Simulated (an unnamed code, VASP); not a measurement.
## ZnO in VASP and in the unnamed code

```
Zn O
1.0
     3.18733    0.00000    0.00000
    -1.59366    2.76031    0.00000
     0.00000    0.00000    5.15293
Zn O
2 2
Cartesian
  0.0000 1.8402 0.0118
  1.5937 0.9201 2.5883
  0.0000 1.8402 1.9618
  1.5937 0.9201 4.5382
```

Alike in both runs: functional LDA; k mesh 15 × 15 × 8; occupations gaussian, width 0.02 eV; no spin polarisation.

The unnamed code relaxed the structure, and its values are those at the end. VASP's run is a single point on that final structure, the one shown.

|  | VASP | unnamed code |
| --- | --- | --- |
| version | VASP 6.6.1 | unnamed code |
| potentials or method | VASP PAW LDA potentials, release 64 (Zn, O) | scalar-relativistic, plane waves, PAW |
| plane-wave cutoff (eV) | 520 | 420 |
| valence electrons in the cell | 36 | 36 |

```tsv
	VASP	unnamed code	unnamed code less VASP
gap on the k mesh at the Fermi level (eV)	0.81	0.79	-0.014
least direct gap on the mesh (eV)	0.81	0.79	-0.014
pressure (GPa)	1.1	0.0	-1.10
```

The unnamed code warns that its potentials were made for another functional, while VASP's fit it. LDA's correlation is that of Perdew and Zunger in VASP and of Perdew and Wang (1992) in the unnamed code.

How long it took:

|  | VASP | unnamed code |
| --- | --- | --- |
| wall time | not given | 45 s |
| run on | 1 core | 4 threads |
| processor | Intel Xeon Platinum 8488C (Sapphire Rapids) | Arm Neoverse V1 |
| launch command | `mpirun -np 1 vasp_std > vasp.out` | `dft run input.yaml --threads 4 --pin off --max-ram 10240MiB --backend cpu --events-out ev --progress --plain --runs-dir out` |

Each run was timed once on a shared host, so it is rough. The unnamed code's time covers its whole relaxation, of 10 steps. The unnamed code was a development build. These times show the scale of the cost.
